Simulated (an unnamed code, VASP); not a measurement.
**Si: VASP beside the unnamed code**

File INCAR:

```
  PREC = Accurate
  ENCUT = 520
  EDIFF = 1E-6
  ISMEAR = 0
  SIGMA = 0.03
  LREAL = F
  LASPH = T
  NELM = 100
  ALGO = Normal
  ISIF = 2
  LWAVE = F
  LCHARG = F
  NBANDS = 16
```

KPOINTS

```
Automatic mesh
0
Gamma
  10 10 10
```

POSCAR

```
Si
1.0
   -3.3010168807      3.3010168807      1.9082539665
    3.3010168807     -3.3010168807      1.9082539665
    3.3010168807      3.3010168807     -1.9082539665
Si
4
Direct
    0.1675463059      0.1736050450      0.3516321361
    0.8203362159      0.8263949550      0.6362503857
    0.1849041767      0.8211545624      0.0060587391
    0.8272133015      0.1788454376      0.0060587391
```

Input for the unnamed code:

```yaml
crystal:
  lattice:
    - [-3.3010168807, 3.3010168807, 1.9082539665]
    - [3.3010168807, -3.3010168807, 1.9082539665]
    - [3.3010168807, 3.3010168807, -1.9082539665]
  atoms:
    - { symbol: Si, position: [0.1675463059, 0.173605045, 0.3516321361] }
    - { symbol: Si, position: [0.8203362159, 0.826394955, 0.6362503857] }
    - { symbol: Si, position: [0.1849041767, 0.8211545624, 0.0060587391] }
    - { symbol: Si, position: [0.8272133015, 0.1788454376, 0.0060587391] }
basis:
  ecutwfc: 420
kpoints:
  mp_grid: { grid: [10, 10, 10] }
hamiltonian:
  xc: lda
  pseudopotentials: { kind: paw, paw: { folder: soft_1 } }
scf:
  occupations: { method: gaussian, width: 0.03 }
output:
  forces: true
  stress: true
  eigenvalues: true
```

Change from the starting cell: mode 7 frozen in at -0.040 Å and mode 10 at -0.020 Å (largest displacements).

Alike in both runs: task single point; functional LDA; k mesh 10 × 10 × 10; occupations gaussian, width 0.03 eV; no spin polarisation.

```csv
,VASP,unnamed code
version,VASP 6.6.1,unnamed code
potentials or method,"VASP PAW LDA potentials, release 64 (Si), cutoff 520 eV","scalar-relativistic, plane waves, PAW"
valence electrons in the cell,16,16
```

VASP gave:

| Property | Result |
| --- | --- |
| gap on the k mesh at the Fermi level (eV) | 0.15 |
| least direct gap on the mesh (eV) | 0.25 |
| pressure (GPa) | 0.3 |
| traceless stress, the component that is largest in VASP (GPa) | -0.59 |
| rms of the force components (eV/Å) | 0.440 |

**Question.** Which values does the unnamed code return?

**Answer.** gap on the k mesh at the Fermi level (eV): 0.15; least direct gap on the mesh (eV): 0.25; pressure (GPa): 0.3; traceless stress, the component that is largest in VASP (GPa): -0.59; rms of the force components (eV/Å): 0.439.

LDA's correlation is that of Perdew and Zunger in VASP and of Perdew and Wang (1992) in the unnamed code. Atom by atom the forces differ by 0.002 eV/Å (rms over components).

Run times:

|  | VASP | unnamed code |
| --- | --- | --- |
| wall time | not given | 114 s |
| run on | 1 core | 1 thread |
| processor | Intel Xeon Platinum 8559C (Emerald Rapids) | Arm Neoverse N1 |
| launch command | `mpirun -np 1 vasp_std > vasp.out` | `dft run input.yaml --threads 1 --pin off --max-ram 2048MiB --backend cpu --events-out ev --progress --plain --runs-dir out` |

Each run was timed once on a host shared with other jobs, which can slow it. A time includes anything else that the run computed. The unnamed code was a development build.
